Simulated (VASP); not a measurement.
Runs of VASP 6.6.1 on In2SbAs. The structure is that of space group P-4m2 (No. 115), or close to it. The cells are those of the table. 

```csv
level,cell,gap on the mesh (eV),pressure (GPa),largest force (eV/Å)
PBE,"a = 4.540, b = 4.540, c = 6.405 Å, 4 atoms",none,(a),0.01
r2SCAN,"a = 4.527, b = 4.527, c = 6.396 Å, 4 atoms",none,-1.4,0.02
r2SCAN,"a = 4.437, b = 4.437, c = 6.269 Å, 4 atoms",none,1.7,0.02
r2SCAN,"a = 4.570, b = 4.570, c = 6.457 Å, 4 atoms",none,(b),0.03
PBE,"a = 4.629, b = 4.629, c = 6.531 Å, 4 atoms",none,-2.1,0.03
```

Alike in all rows: task single point; potentials or basis VASP PAW PBE potentials, release 64 (As, In_d, Sb); no spin polarisation; k mesh 6 × 6 × 4; cutoff (eV) 520; smearing fermi-dirac 0.02 eV.

Q: Fill in the values left out.

A: (a) 0.0; (b) -2.5.

Caveats: semilocal functionals underestimate gaps, so a narrow gap can read as zero; spin-orbit coupling is left out, which moves the levels of the heavy elements; the PAW data sets were made with another functional, which shifts forces and pressure a little (at least some runs).

A k mesh can miss the band edges, and the runs leave out spin-orbit coupling on As, In, Sb.

A gap of «none» marks levels without a gap at the run's occupations.

Wall times with 4 atoms in the input: r2SCAN single point (3 runs), 1.8 to 11 min each; PBE single point (2 runs), 2.8 min each. They ran on one MPI rank of Intel Xeon 6975P-C (Granite Rapids) or Intel Xeon 8259CL. Launch command: `mpirun -np 1 vasp_std > vasp.out`. This isn't a like-for-like benchmark. The hosts were shared with other jobs, which can slow a run.
